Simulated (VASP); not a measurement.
# GeSe5 (P-6m2) in VASP: notebook

GeSe5 is run at these levels: PBE; tasks: relaxation of cell and atoms, single point.

Everything below comes from runs of VASP 6.6.1. Logs are shortened: lines on timing, memory, paths and dates and some standing lists are left out, and cuts for length are marked.

### 1 The cell of the first run

The structure is hexagonal, space group P-6m2 (No. 187). Conventional cell: a = 3.293 Å, b = 3.293 Å, c = 16.008 Å, α = 90.00°, β = 90.00°, γ = 120.00°. Within 4.3 Å of Ge (site symmetry -6m2) lie 6 Se at 3.25 Å and 6 Ge at 3.29 Å. Se (site symmetry 3m) has 3 Ge at 3.25 Å and 9 Se at 3.29 Å within 4.3 Å. Se (site symmetry 3m) has 12 Se at 3.29 Å within 4.3 Å. Within 4.3 Å of Se (site symmetry -6m2) lie 12 Se at 3.29 Å.

The cell was generated, and may not be a known phase.

### 2 Relaxation of cell and atoms, PBE

The input, INCAR:

```
SYSTEM = GeSe5
  PREC = Accurate
  ENCUT = 500
  EDIFF = 1E-7
  ISMEAR = 0
  SIGMA = 0.2
  LREAL = .FALSE.
  LASPH = .TRUE.
  NELM = 120
  ALGO = Normal
  ISIF = 3
  LWAVE = .FALSE.
  LCHARG = .FALSE.
  GGA = PE
  IBRION = 2
  NSW = 36
  EDIFFG = -0.08
  GGA_COMPAT = .FALSE.
  NELMIN = 4
```

The input, KPOINTS:

```
Automatic mesh
0
G
  6 6 1
  0 0 0
```

The input, POSCAR:

```
GeSe5
1.0
    3.2932925300      0.0000000000      0.0000000000
   -1.6466462600      2.8520749900      0.0000000000
    0.0000000000      0.0000000000     16.0078412900
Ge Se
1 5
Direct
    0.0000000000      0.0000000000      0.0000000000
    0.6666666700      0.3333333300      0.8353336500
    0.0000000000      0.0000000000      0.6676422400
    0.6666666700      0.3333333300      0.5000000000
    0.0000000000      0.0000000000      0.3323577600
    0.6666666700      0.3333333300      0.1646663500
```

Potentials or basis: VASP PAW PBE potentials, release 64 (Ge_d, Se).

On the command line:

```sh
cat potpaw_PBE.64/Ge_d/POTCAR potpaw_PBE.64/Se/POTCAR > POTCAR
mpirun -np 1 vasp_std > vasp.out
```

OUTCAR:

```text
SYSTEM = GeSe5
   PREC = Accurate
   ENCUT = 500
   EDIFF = 1E-7
   ISMEAR = 0
   LREAL = .FALSE.
   LASPH = .TRUE.
   NELM = 120
   ISIF = 3
   GGA = PE
   IBRION = 2
   NSW = 36
   EDIFFG = -0.08
   NELMIN = 4

 ion  position               nearest neighbor table
   1  0.000  0.000  0.000-
   2  0.667  0.333  0.835-
   3  0.000  0.000  0.668-
   4  0.667  0.333  0.500-
   5  0.000  0.000  0.332-
   6  0.667  0.333  0.165-

  LATTYP: Found a hexagonal cell.
 ALAT       =     3.2932925300
 C/A-ratio  =     4.8607407766

  Lattice vectors:

 A1 = (   3.2932925300,   0.0000000000,   0.0000000000)
 A2 = (  -1.6466462600,   2.8520749900,   0.0000000000)
 A3 = (   0.0000000000,   0.0000000000,  16.0078412900)

Analysis of symmetry for initial positions (statically):
=====================================================================
 Subroutine PRICEL returns:
 Original cell was already a primitive cell.

 Routine SETGRP: Setting up the symmetry group for a
 hexagonal supercell.

 Subroutine GETGRP returns: Found 12 space group operations
 (whereof 12 operations were pure point group operations)
 out of a pool of 24 trial point group operations.

The static configuration has the point symmetry D_3h.

Analysis of symmetry for dynamics (positions and initial velocities):
=====================================================================
 Subroutine PRICEL returns:
 Original cell was already a primitive cell.

 Routine SETGRP: Setting up the symmetry group for a
 hexagonal supercell.

 Subroutine GETGRP returns: Found 12 space group operations
 (whereof 12 operations were pure point group operations)
 out of a pool of 24 trial point group operations.

The dynamic configuration has the point symmetry D_3h.

 Subroutine INISYM returns: Found 12 space group operations
 (whereof 12 operations are pure point group operations),
 and found     1 'primitive' translations

----------------------------------------------------------------------------------------

                                     Primitive cell

  volume of cell :     150.3571

  direct lattice vectors                    reciprocal lattice vectors
     3.293292530  0.000000000  0.000000000     0.303647487  0.175310958  0.000000000
    -1.646646260  2.852074990  0.000000000     0.000000000  0.350621917  0.000000000
     0.000000000  0.000000000 16.007841290     0.000000000  0.000000000  0.062469385

  length of vectors
     3.293292530  3.293292525 16.007841290     0.350621916  0.350621917  0.062469385

  position of ions in fractional coordinates (direct lattice)
     0.000000000  0.000000000  0.000000000
     0.666666670  0.333333330  0.835333650
     0.000000000  0.000000000  0.667642240
     0.666666670  0.333333330  0.500000000
     0.000000000  0.000000000  0.332357760
     0.666666670  0.333333330  0.164666350

  ion indices of the primitive-cell ions
   primitive index   ion index
                 1           1
                 2           2
                 3           3
                 4           4
                 5           5
                 6           6

----------------------------------------------------------------------------------------

 KPOINTS: Automatic mesh

Automatic generation of k-mesh.
 Grid dimensions read from file:
 generate k-points for:    6    6    1

 Generating k-lattice:

  Cartesian coordinates                     Fractional coordinates (reciprocal lattice)
     0.050607914  0.029218493  0.000000000     0.166666667  0.000000000  0.000000000
     0.000000000  0.058436986  0.000000000     0.000000000  0.166666667  0.000000000
     0.000000000  0.000000000  0.062469385     0.000000000  0.000000000  1.000000000

  Length of vectors
     0.058436986  0.058436986  0.062469385

  Shift w.r.t. Gamma in fractional coordinates (k-lattice)
     0.000000000  0.000000000  0.000000000

 Subroutine IBZKPT returns following result:
 ===========================================

 Found      7 irreducible k-points:

 Following reciprocal coordinates:
            Coordinates               Weight
  0.000000  0.000000  0.000000      1.000000
  0.166667 -0.000000  0.000000      6.000000
  0.333333  0.000000  0.000000      6.000000
  0.500000 -0.000000  0.000000      3.000000
  0.166667  0.166667  0.000000      6.000000
  0.333333  0.166667  0.000000     12.000000
  0.333333  0.333333  0.000000      2.000000
   k-points           NKPTS =      7   k-points in BZ     NKDIM =      7   number of bands    NBANDS=     26
   number of dos      NEDOS =    301   number of ions     NIONS =      6
   total plane-waves  NPLWV =  69120
   dimension x,y,z NGX =    24 NGY =   24 NGZ =  120
   dimension x,y,z NGXF=    48 NGYF=   48 NGZF=  240
   ions per type =               1   5
   NGX,Y,Z   is equivalent  to a cutoff of  12.12, 12.12, 12.46 a.u.
   NGXF,Y,Z  is equivalent  to a cutoff of  24.23, 24.23, 24.92 a.u.
 SYSTEM =  GeSe5
   PREC   = accura    normal or accurate (medium, high low for compatibility)
   ISTART =      0    job   : 0-new  1-cont  2-samecut
   ICHARG =      2    charge: 1-file 2-atom 10-const
   ISPIN  =      1    spin polarized calculation?
   LNONCOLLINEAR =      F non collinear calculations
   LSORBIT =      F    spin-orbit coupling
   LASPH  =      T    aspherical Exc in radial PAW
   ENCUT  =  500.0 eV  36.75 Ry    6.06 a.u.   6.00  6.00 29.19*2*pi/ulx,y,z
   NELM   =    120;   NELMIN=  4; NELMDL= -5     # of ELM steps
   EDIFF  = 0.1E-06   stopping-criterion for ELM
   LREAL  =      F    real-space projection
   EDIFFG = -.8E-01   stopping-criterion for IOM
   NSW    =     36    number of steps for IOM
   IBRION =      2    ionic relax: 0-MD 1-quasi-New 2-CG
   NFREE  =      1    steps in history (QN), initial steepest desc. (CG)
   ISIF   =      3    stress and relaxation
   ISYM   =      2    0-nonsym 1-usesym 2-fastsym
   POTIM  = 0.5000    time-step for ionic-motion
   TEBEG  =    0.0;   TEEND  =   0.0 temperature during run
   PSTRESS=    0.0 pullay stress
   NELECT =      44.0000    total number of electrons
   NUPDOWN=      -1.0000    fix difference up-down
   EMIN   =  10.00;   EMAX   =-10.00  energy-range for DOS
   EFERMI =   0.00;   METHOD = LEGACY
   ISMEAR =     0;   SIGMA  =   0.20  broadening in eV -4-tet -1-fermi 0-gaus
   EFERMI_NEDOS =   21; number of points for ismear=-14 and -15
   IALGO  =     38    algorithm
   IMIX   =      4    mixing-type and parameters
     AMIX     =   0.40;   BMIX     =  1.00
     AMIX_MAG =   1.60;   BMIX_MAG =  1.00
  volume/ion in A,a.u.               =      25.06       169.11
  Fermi-wavevector in a.u.,A,eV,Ry     =   1.086887  2.053919 16.072879  1.181323
  Thomas-Fermi vector in A             =   2.223034
   LORBIT       =      0    0 simple, 1 ext, 2 COOP (PROOUT), +10 PAW based schemes
   GGA     = PE    functional components
   LHFCALC =     F    Hartree Fock is set to
   AEXX    =    0.0000 exact exchange contribution
   IVDW    =     0    specifies the selected vdW correction
   LEPSILON=     F    determine dielectric tensor
   LRPA    =     F    only Hartree local field effects (RPA)
 conjugate gradient relaxation of ions
 non-spin polarized calculation
 Gauss-broadening in eV      SIGMA  =   0.20
  energy-cutoff  :      500.00
  volume of cell :      150.36
 maximum number of plane-waves:      3870
   NGX = 13   NGY = 13   NGZ = 59

--------------------------------------- Ionic step        1  -------------------------------------------

 number of electron      43.9999979 magnetization

 Free energy of the ion-electron system (eV)
  ---------------------------------------------------
  ext. energy  EPLUGINS =         0.00000000
  ---------------------------------------------------
  free energy    TOTEN  =       -17.56710220 eV

  energy without entropy =      -17.43516212  energy(sigma->0) =      -17.50113216

------------------------ aborting loop because EDIFF is reached ----------------------------------------

  FORCE on cell =-STRESS in cart. coord.  units (eV):
  Direction    XX          YY          ZZ          XY          YZ          ZX
  --------------------------------------------------------------------------------------
  -------------------------------------------------------------------------------------
  Total       -7.1328830     -7.1328830     -9.5582211     -0.0000000      0.0000000      0.0000000
  in kB      -76.0066627    -76.0066625   -101.8506100     -0.0000001      0.0000000      0.0000000
  external PRESSURE =     -84.6213117 kB  Pullay stress =       0.0000000 kB
[... 101 lines left out ...]
  FREE ENERGIE OF THE ION-ELECTRON SYSTEM (eV)
  ---------------------------------------------------
  free  energy   TOTEN  =       -18.5598073027 eV

  energy  without entropy=      -18.4849511155  energy(sigma->0) =      -18.52237921

 E-fermi :   5.3738     XC(G=0): -10.2748

 val. band max:        5.2940669363   @ k =   0.1667  -0.0000   0.0000
 cond. band min:       5.4067256122   @ k =   0.3333   0.0000   0.0000
 fundamental gap:      0.1126586759
 Fermi energy:         5.3738470670

 k-point     1 :       0.0000    0.0000    0.0000
  band No.  band energies     occupation
      1     -19.5534      2.00000
      2     -19.5534      2.00000
      3     -19.5186      2.00000
      4     -19.5186      2.00000
      5     -19.5146      2.00000
      6     -11.8829      2.00000
[... 192 lines left out ...]
     25       7.7165      0.00000
     26       8.1065      0.00000

[... ionic steps 4 to 20 ...]

--------------------------------------- Ionic step       21  -------------------------------------------

 number of electron      43.9999967 magnetization

------------------------ aborting loop because EDIFF is reached ----------------------------------------

  FORCE on cell =-STRESS in cart. coord.  units (eV):
  Direction    XX          YY          ZZ          XY          YZ          ZX
  --------------------------------------------------------------------------------------
  -------------------------------------------------------------------------------------
  Total       -0.1618152     -0.1618152      0.1516116     -0.0000000      0.0000000     -0.0000000
  in kB       -1.8464543     -1.8464543      1.7300219     -0.0000000      0.0000000     -0.0000000
  external PRESSURE =      -0.6542955 kB  Pullay stress =       0.0000000 kB
[... 65 lines left out ...]
  energy  without entropy=      -19.9302914338  energy(sigma->0) =      -20.00304051

--------------------------------------- Ionic step       23  -------------------------------------------

 number of electron      43.9999966 magnetization

 Free energy of the ion-electron system (eV)
  ---------------------------------------------------
  ext. energy  EPLUGINS =         0.00000000
  ---------------------------------------------------
  free energy    TOTEN  =       -20.08270136 eV

  energy without entropy =      -19.93708293  energy(sigma->0) =      -20.00989214

 E-fermi :   4.3096     XC(G=0):  -9.8072

 val. band max:        4.2836562340   @ k =   0.1667  -0.0000   0.0000
 cond. band min:       4.3147131248   @ k =   0.0000   0.0000   0.0000
 fundamental gap:      0.0310568908
 Fermi energy:         4.3096421636

 k-point     1 :       0.0000    0.0000    0.0000
  band No.  band energies     occupation
      1     -20.6621      2.00000
      2     -20.6621      2.00000
      3     -20.6298      2.00000
      4     -20.6298      2.00000
      5     -20.6227      2.00000
      6     -11.7453      2.00000
[... 225 lines left out ...]
  FREE ENERGIE OF THE ION-ELECTRON SYSTEM (eV)
  ---------------------------------------------------
  free  energy   TOTEN  =       -20.0827013590 eV

  energy  without entropy=      -19.9370829284  energy(sigma->0) =      -20.00989214

 reached required accuracy - stopping structural energy minimisation
```

Run time: 11 min. Hardware: 1 thread of Intel Xeon (Emerald Rapids), shared host; peak memory 0.27 GiB.

Results:

```yaml
Free_energy: -20.0827 eV
Relaxed_volume: 23.28 Å³/atom
Relaxed_cell: a = 3.716 Å, b = 3.716 Å, c = 11.682 Å, α = 90.00°, β = 90.00°, γ = 120.00°
Space_group_after_relaxing_to_0.1_Å: P-6m2 (No. 187)
Energy_gained_by_relaxing: 419.3 meV/atom
Ionic_steps: 23
Pressure_after_relaxing: 0.2 GPa
Largest_force_after_relaxing: 0.049 eV/Å
Band_gap_on_the_k_mesh: zero (bands 22 and 23 overlap by 0.68 eV)
```

Forces on the atoms (eV/Å):
```
Ge   0.000  0.000  0.000
Se   0.000  0.000 -0.033
Se   0.000  0.000  0.049
Se   0.000  0.000  0.000
Se   0.000  0.000 -0.049
Se   0.000  0.000  0.033
```

Step by step:
| step | energy change (eV) | largest force (eV/Å) | pressure (GPa) | volume (Å³) |
| --- | --- | --- | --- | --- |
| 1 | 0.0000 | 0.4889 | -8.46 | 150.36 |
| 2 | -0.9849 | 0.6257 | -0.47 | 123.34 |
| 3 | -0.9927 | 0.6215 | 0.63 | 121.32 |
| 4 | -1.1367 | 0.5348 | 1.04 | 120.57 |
| 5 | -1.3957 | 0.6508 | 4.36 | 118.24 |
| 6 | -1.1611 | 1.9520 | 18.41 | 111.46 |
| 7 | -1.5603 | 0.4472 | 8.60 | 115.94 |
| 8 | -1.5704 | 0.4267 | 11.60 | 114.48 |
| 9 | -1.6012 | 0.5004 | 11.61 | 114.76 |
| 10 | -1.6716 | 0.7454 | 11.74 | 115.58 |
| 11 | -1.7481 | 1.2672 | 12.03 | 117.14 |
| 12 | -1.6255 | 2.0114 | 13.19 | 119.88 |
| 13 | -1.7450 | 1.6034 | 12.30 | 118.41 |
| 14 | -1.8839 | 1.4745 | 10.69 | 120.45 |
| 15 | -2.1990 | 1.1127 | 6.49 | 126.72 |
| 16 | -2.4532 | 0.5095 | 0.31 | 139.84 |
| 17 | -2.4553 | 0.4590 | -0.11 | 141.08 |
| 18 | -2.4553 | 0.4397 | -0.27 | 141.55 |
| 19 | -2.4622 | 0.4156 | -0.27 | 141.44 |
| 20 | -2.4805 | 0.3435 | -0.23 | 141.09 |
| 21 | -2.5059 | 0.1982 | -0.07 | 140.41 |
| 22 | -2.5087 | 0.2129 | 0.38 | 139.04 |
| 23 | -2.5156 | 0.0489 | 0.15 | 139.67 |

Final structure:
```xyz
6
Lattice="3.7156 0.0000 0.0000 -1.8578 3.2178 0.0000 0.0000 0.0000 11.6822" Properties=species:S:1:pos:R:3 pbc="T T T"
Ge    0.0000    0.0000    0.0000
Se    1.8578    1.0726   10.0398
Se    0.0000    0.0000    7.6028
Se    1.8578    1.0726    5.8411
Se    0.0000    0.0000    4.0795
Se    1.8578    1.0726    1.6424
```

Levels at points of the mesh, in eV from the Fermi level:
```
           k point  band 19  band 20  band 21  band 22  band 23  band 24  band 25  band 26
(0.00, 0.00, 0.00)    -0.76    -0.76     0.01     0.01     0.34     0.34     0.62     1.39
(0.50, 0.00, 0.00)    -1.99    -1.86    -0.62    -0.36    -0.29     0.37     0.70     1.06
```

Caveat: the k points lie up to 0.54 Å⁻¹ apart in the final cell, too coarse for converged energies and pressures of a metal; a cell axis changed by over 15 % at a fixed basis, so the end point is rough; the relaxation stopped at a loose force limit of 0.08 eV/Å, so its end isn't a converged minimum.

(Part 1 of 2 ends here.)

The gap in the log of VASP goes by the Fermi energy; the results here count the filled bands.